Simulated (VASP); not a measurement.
# P (Pm-3n) in VASP: notebook

Runs on P. Level: r2SCAN. Tasks: single point, relaxation of cell and atoms.

All numbers are computed with VASP 6.6.1; they aren't measurements. Logs are shortened: lines on timing, memory, paths and dates and some standing lists are left out, and cuts for length are marked.

## Step 1: The cell of the first run

Symmetry: Pm-3n, No. 223, cubic system. Conventional cell: a = 4.912 Å, b = 4.912 Å, c = 4.912 Å, α = 90.00°, β = 90.00°, γ = 90.00°. P (site symmetry m-3) has 12 P at 2.75 Å within 3.6 Å. P (site symmetry -4m2) has 14 P at 2.46 to 3.01 Å within 3.2 Å.

## Step 2: Single point, r2SCAN

The input, POSCAR:

```
P
1.0
    4.9121531921      0.0000000000      0.0000000000
    0.0000000000      4.9121531921      0.0000000000
    0.0000000000      0.0000000000      4.9121531921
P
8
Direct
    0.0000000000      1.0000000000      1.0000000000
    0.5000000000      0.5000000000      0.5000000000
    0.2500000000      0.0000000000      0.5000000000
    0.7500000000      0.0000000000      0.5000000000
    0.5000000000      0.2500000000      0.0000000000
    0.5000000000      0.7500000000      1.0000000000
    1.0000000000      0.5000000000      0.2500000000
    1.0000000000      0.5000000000      0.7500000000
```

The input, INCAR.step1:

```
PREC = Accurate
ENCUT = 520
ISMEAR = -1
SIGMA = 0.1
LREAL = F
LASPH = T
NELM = 80
NBANDS = 30
GGA = PE
ALGO = Normal
EDIFF = 1E-4
LWAVE = T
LCHARG = F
```

The input, INCAR.step2:

```
PREC = Accurate
ENCUT = 520
EDIFF = 1E-7
ISMEAR = -1
SIGMA = 0.1
LREAL = F
LASPH = T
NELM = 80
ALGO = Normal
ISIF = 2
LWAVE = F
LCHARG = T
METAGGA = R2SCAN
LMIXTAU = T
LELF = T
LVHAR = T
NBANDS = 30
ISTART = 1
```

The input, KPOINTS:

```
Automatic mesh
0
Gamma
  5 5 5
```

Potentials or basis: VASP PAW PBE potentials, release 64 (P).

Command:

```bash
$ cat potpaw_PBE.64/P/POTCAR > POTCAR
$ cp INCAR.step1 INCAR
$ mpirun -np 1 vasp_std > vasp.out
$ cp INCAR.step2 INCAR
$ mpirun -np 1 vasp_std > vasp.out
```

OUTCAR:

```text
PREC = Accurate
   ENCUT = 520
   EDIFF = 1E-7
   ISMEAR = -1
   LREAL = F
   LASPH = T
   NELM = 80
   ISIF = 2
   METAGGA = R2SCAN
   ISTART = 1

 ion  position               nearest neighbor table
   1  0.000  0.000  0.000-   3 2.75   4 2.75   5 2.75   6 2.75   7 2.75   8 2.75   3 2.75   4 2.75
                             7 2.75   8 2.75   5 2.75   6 2.75
   2  0.500  0.500  0.500-   3 2.75   4 2.75   5 2.75   6 2.75   7 2.75   8 2.75   5 2.75   6 2.75
                             3 2.75   4 2.75   7 2.75   8 2.75
   3  0.250  0.000  0.500-   4 2.46   4 2.46   1 2.75   1 2.75   2 2.75   2 2.75
   4  0.750  0.000  0.500-   3 2.46   3 2.46   1 2.75   1 2.75   2 2.75   2 2.75
   5  0.500  0.250  0.000-   6 2.46   6 2.46   1 2.75   2 2.75   2 2.75   1 2.75
   6  0.500  0.750  0.000-   5 2.46   5 2.46   1 2.75   2 2.75   2 2.75   1 2.75
   7  0.000  0.500  0.250-   8 2.46   8 2.46   1 2.75   2 2.75   1 2.75   2 2.75
   8  0.000  0.500  0.750-   7 2.46   7 2.46   1 2.75   2 2.75   1 2.75   2 2.75

  LATTYP: Found a simple cubic cell.
 ALAT       =     4.9121531921

  Lattice vectors:

 A1 = (   4.9121531921,   0.0000000000,   0.0000000000)
 A2 = (   0.0000000000,   4.9121531921,   0.0000000000)
 A3 = (   0.0000000000,   0.0000000000,   4.9121531921)

Analysis of symmetry for initial positions (statically):
=====================================================================
 Subroutine PRICEL returns:
 Original cell was already a primitive cell.

 Routine SETGRP: Setting up the symmetry group for a
 simple cubic supercell.

 Subroutine GETGRP returns: Found 48 space group operations
 (whereof 24 operations were pure point group operations)
 out of a pool of 48 trial point group operations.

The static configuration has the point symmetry T_h .
 The point group associated with its full space group is O_h .

Analysis of symmetry for dynamics (positions and initial velocities):
=====================================================================
 Subroutine PRICEL returns:
 Original cell was already a primitive cell.

 Routine SETGRP: Setting up the symmetry group for a
 simple cubic supercell.

 Subroutine GETGRP returns: Found 48 space group operations
 (whereof 24 operations were pure point group operations)
 out of a pool of 48 trial point group operations.

The dynamic configuration has the point symmetry T_h .
 The point group associated with its full space group is O_h .

 Subroutine INISYM returns: Found 48 space group operations
 (whereof 24 operations are pure point group operations),
 and found     1 'primitive' translations

----------------------------------------------------------------------------------------

                                     Primitive cell

  volume of cell :     118.5266

  direct lattice vectors                    reciprocal lattice vectors
     4.912153192  0.000000000  0.000000000     0.203576713  0.000000000  0.000000000
     0.000000000  4.912153192  0.000000000     0.000000000  0.203576713  0.000000000
     0.000000000  0.000000000  4.912153192     0.000000000  0.000000000  0.203576713

  length of vectors
     4.912153192  4.912153192  4.912153192     0.203576713  0.203576713  0.203576713

  position of ions in fractional coordinates (direct lattice)
     0.000000000  0.000000000  0.000000000
     0.500000000  0.500000000  0.500000000
     0.250000000  0.000000000  0.500000000
     0.750000000  0.000000000  0.500000000
     0.500000000  0.250000000  0.000000000
     0.500000000  0.750000000  0.000000000
     0.000000000  0.500000000  0.250000000
     0.000000000  0.500000000  0.750000000

  ion indices of the primitive-cell ions
   primitive index   ion index
                 1           1
                 2           2
                 3           3
                 4           4
                 5           5
                 6           6
                 7           7
                 8           8

----------------------------------------------------------------------------------------

 KPOINTS: Automatic mesh

Automatic generation of k-mesh.
 Grid dimensions read from file:
 generate k-points for:    5    5    5

 Generating k-lattice:

  Cartesian coordinates                     Fractional coordinates (reciprocal lattice)
     0.040715343  0.000000000  0.000000000     0.200000000  0.000000000  0.000000000
     0.000000000  0.040715343  0.000000000     0.000000000  0.200000000  0.000000000
     0.000000000  0.000000000  0.040715343     0.000000000  0.000000000  0.200000000

  Length of vectors
     0.040715343  0.040715343  0.040715343

  Shift w.r.t. Gamma in fractional coordinates (k-lattice)
     0.000000000  0.000000000  0.000000000

 Subroutine IBZKPT returns following result:
 ===========================================

 Found     10 irreducible k-points:

 Following reciprocal coordinates:
            Coordinates               Weight
  0.000000  0.000000  0.000000      1.000000
  0.200000  0.000000  0.000000      6.000000
  0.400000  0.000000  0.000000      6.000000
  0.200000  0.200000  0.000000     12.000000
  0.400000  0.200000  0.000000     24.000000
  0.400000  0.400000  0.000000     12.000000
  0.200000  0.200000  0.200000      8.000000
  0.400000  0.200000  0.200000     24.000000
  0.400000  0.400000  0.200000     24.000000
  0.400000  0.400000  0.400000      8.000000
   k-points           NKPTS =     10   k-points in BZ     NKDIM =     10   number of bands    NBANDS=     30
   number of dos      NEDOS =    301   number of ions     NIONS =      8
   total plane-waves  NPLWV =  64000
   dimension x,y,z NGX =    40 NGY =   40 NGZ =   40
   dimension x,y,z NGXF=    80 NGYF=   80 NGZF=   80
   ions per type =               8
   NGX,Y,Z   is equivalent  to a cutoff of  13.54, 13.54, 13.54 a.u.
   NGXF,Y,Z  is equivalent  to a cutoff of  27.08, 27.08, 27.08 a.u.
 SYSTEM =  unknown system
   PREC   = accura    normal or accurate (medium, high low for compatibility)
   ISTART =      1    job   : 0-new  1-cont  2-samecut
   ICHARG =      0    charge: 1-file 2-atom 10-const
   ISPIN  =      1    spin polarized calculation?
   LNONCOLLINEAR =      F non collinear calculations
   LSORBIT =      F    spin-orbit coupling
   LASPH  =      T    aspherical Exc in radial PAW
   ENCUT  =  520.0 eV  38.22 Ry    6.18 a.u.   9.13  9.13  9.13*2*pi/ulx,y,z
   NELM   =     80;   NELMIN=  2; NELMDL=  0     # of ELM steps
   EDIFF  = 0.1E-06   stopping-criterion for ELM
   LREAL  =      F    real-space projection
   EDIFFG = 0.1E-05   stopping-criterion for IOM
   NSW    =      0    number of steps for IOM
   IBRION =     -1    ionic relax: 0-MD 1-quasi-New 2-CG
   NFREE  =      0    steps in history (QN), initial steepest desc. (CG)
   ISIF   =      2    stress and relaxation
   ISYM   =      2    0-nonsym 1-usesym 2-fastsym
   POTIM  = 0.5000    time-step for ionic-motion
   TEBEG  =    0.0;   TEEND  =   0.0 temperature during run
   PSTRESS=    0.0 pullay stress
   NELECT =      40.0000    total number of electrons
   NUPDOWN=      -1.0000    fix difference up-down
   EMIN   =  10.00;   EMAX   =-10.00  energy-range for DOS
   EFERMI =   0.00;   METHOD = LEGACY
   ISMEAR =    -1;   SIGMA  =   0.10  broadening in eV -4-tet -1-fermi 0-gaus
   EFERMI_NEDOS =   21; number of points for ismear=-14 and -15
   IALGO  =     38    algorithm
   IMIX   =      4    mixing-type and parameters
     AMIX     =   0.40;   BMIX     =  1.00
     AMIX_MAG =   1.60;   BMIX_MAG =  1.00
  volume/ion in A,a.u.               =      14.82        99.98
  Fermi-wavevector in a.u.,A,eV,Ry     =   1.139785  2.153881 17.675462  1.299110
  Thomas-Fermi vector in A             =   2.276488
   LORBIT       =      0    0 simple, 1 ext, 2 COOP (PROOUT), +10 PAW based schemes
   METAGGA = R2SCAN    functional components
   LHFCALC =     F    Hartree Fock is set to
   AEXX    =    0.0000 exact exchange contribution
   IVDW    =     0    specifies the selected vdW correction
   LEPSILON=     F    determine dielectric tensor
   LRPA    =     F    only Hartree local field effects (RPA)
 non-spin polarized calculation
  energy-cutoff  :      520.00
  volume of cell :      118.53
 maximum number of plane-waves:      3201
 NGX is ok and might be reduce to    40

 number of electron      40.0000004 magnetization

 Free energy of the ion-electron system (eV)
  ---------------------------------------------------
  ext. energy  EPLUGINS =         0.00000000
  ---------------------------------------------------
  free energy    TOTEN  =       -62.72411472 eV

  energy without entropy =      -62.59594191  energy(sigma->0) =      -62.66002832

 E-fermi :   9.3426     XC(G=0): -12.1038

 val. band max:        9.2588150520   @ k =   0.4000   0.2000   0.0000
 cond. band min:       9.3645401210   @ k =   0.4000   0.4000   0.4000
 fundamental gap:      0.1057250690
 Fermi energy:         9.3426051039

 k-point     1 :       0.0000    0.0000    0.0000
  band No.  band energies     occupation
      1      -7.5965      2.00000
      2      -2.6582      2.00000
      3      -2.6582      2.00000
      4      -2.4296      2.00000
      5      -0.5130      2.00000
      6      -0.5130      2.00000
[... 22 lines left out ...]
     29      13.9936      0.00000
     30      15.9121      0.00000

 k-point     2 :       0.2000    0.0000    0.0000
  band No.  band energies     occupation
      1      -7.3531      2.00000
      2      -3.8613      2.00000
      3      -2.4375      2.00000
      4      -2.2880      2.00000
      5      -0.3118      2.00000
      6      -0.3118      2.00000
[... 22 lines left out ...]
     29      14.0585      0.00000
     30      15.6332      0.00000

 k-point     3 :       0.4000    0.0000    0.0000
  band No.  band energies     occupation
      1      -6.6274      2.00000
      2      -5.4387      2.00000
      3      -1.8347      2.00000
      4      -1.7149      2.00000
      5      -0.3781      2.00000
      6      -0.2140      2.00000
[... 220 lines left out ...]
     29      12.7525      0.00000
     30      13.0793      0.00000

 k-point    10 :       0.4000    0.4000    0.4000
  band No.  band energies     occupation
      1      -4.7074      2.00000
      2      -3.5522      2.00000
      3      -3.5522      2.00000
      4      -3.5124      2.00000
      5      -2.3975      2.00000
      6      -2.3975      2.00000
[... 22 lines left out ...]
     29      11.1983      0.00000
     30      11.8450      0.00000

------------------------ aborting loop because EDIFF is reached ----------------------------------------

  FORCE on cell =-STRESS in cart. coord.  units (eV):
  Direction    XX          YY          ZZ          XY          YZ          ZX
  --------------------------------------------------------------------------------------
  -------------------------------------------------------------------------------------
  Total       -0.0541844     -0.0541844     -0.0541844      0.0000000     -0.0000000      0.0000000
  in kB       -0.7324344     -0.7324344     -0.7324344      0.0000000     -0.0000000      0.0000000
  external PRESSURE =      -0.7324344 kB  Pullay stress =       0.0000000 kB

 VOLUME and BASIS-vectors are now :
 -----------------------------------------------------------------------------
  energy-cutoff  :      520.00
  volume of cell :      118.53
      direct lattice vectors                 reciprocal lattice vectors
     4.912153192  0.000000000  0.000000000     0.203576713  0.000000000  0.000000000
     0.000000000  4.912153192  0.000000000     0.000000000  0.203576713  0.000000000
     0.000000000  0.000000000  4.912153192     0.000000000  0.000000000  0.203576713

 POSITION                                       TOTAL-FORCE (eV/Angst)
 -----------------------------------------------------------------------------------
      0.00000      0.00000      0.00000         0.000000     -0.000000      0.000000
      2.45608      2.45608      2.45608         0.000000     -0.000000      0.000000
      1.22804      0.00000      2.45608        -0.000000      0.000000      0.000000
      3.68411      0.00000      2.45608         0.000000     -0.000000     -0.000000
      2.45608      1.22804      0.00000        -0.000000     -0.000000      0.000000
      2.45608      3.68411      0.00000         0.000000      0.000000     -0.000000
      0.00000      2.45608      1.22804        -0.000000      0.000000      0.000000
      0.00000      2.45608      3.68411         0.000000      0.000000     -0.000000
 -----------------------------------------------------------------------------------
    total drift:                                0.000000     -0.000000      0.000000

  FREE ENERGIE OF THE ION-ELECTRON SYSTEM (eV)
  ---------------------------------------------------
  free  energy   TOTEN  =       -62.7241147172 eV

  energy  without entropy=      -62.5959419143  energy(sigma->0) =      -62.66002832
```

Run time: 95 s. Hardware: 1 thread of Intel Xeon Platinum 8559C (Emerald Rapids), shared host; peak memory 0.25 GiB.

What came out:

| Property | Result |
| --- | --- |
| Free energy | -62.7241 eV |
| Pressure | -0.1 GPa |
| Band gap on the k mesh | zero (bands 20 and 21 overlap by 0.64 eV) |

Caveat: the PAW data sets were made with another functional, which shifts forces and pressure a little.

## Step 3: Single point, r2SCAN

POSCAR is that of step 2.

The input, INCAR.step1:

```
SYSTEM = P
  PREC = Accurate
  ENCUT = 520
  ISMEAR = -1
  SIGMA = 0.1
  LREAL = .FALSE.
  LASPH = .TRUE.
  NELM = 80
  NBANDS = 30
  GGA = PE
  ALGO = Normal
  EDIFF = 1E-4
  LWAVE = .TRUE.
  LCHARG = .FALSE.
```

The input, INCAR.step2:

```
SYSTEM = P
  PREC = Accurate
  ENCUT = 520
  EDIFF = 1E-7
  ISMEAR = -1
  SIGMA = 0.1
  LREAL = .FALSE.
  LASPH = .TRUE.
  NELM = 80
  ALGO = Normal
  ISIF = 2
  LWAVE = .FALSE.
  LCHARG = .FALSE.
  METAGGA = R2SCAN
  LMIXTAU = .TRUE.
  NBANDS = 30
  ISTART = 1
```

The input, KPOINTS:

```
regular mesh
0
G
  7 7 7
  0 0 0
```

Potentials or basis: VASP PAW PBE potentials, release 64 (P).

Command:

```bash
$ cat potpaw_PBE.64/P/POTCAR > POTCAR
$ cp INCAR.step1 INCAR
$ mpirun -np 1 vasp_std > vasp.out
$ cp INCAR.step2 INCAR
$ mpirun -np 1 vasp_std > vasp.out
```

It took 2.6 min on 1 thread of Intel Xeon Platinum 8559C (Emerald Rapids), shared host; peak memory 0.26 GiB.

The run converged. Its results:

```
Free energy            : -62.7515 eV
Pressure               : 0.3 GPa
Band gap on the k mesh : zero (bands 20 and 21 overlap by 1.25 eV)
```

Levels at points of the mesh, in eV from the Fermi level:
```
           k point  band 17  band 18  band 19  band 20  band 21  band 22  band 23  band 24
(0.00, 0.00, 0.00)    -2.72    -2.72    -2.72    -2.51     1.00     1.00     1.00     1.35
```

Caveat: the PAW data sets were made with another functional, which shifts forces and pressure a little.

(Part 1 of 2 ends here.)

The gap in the log of VASP goes by the Fermi energy; the results here count the filled bands.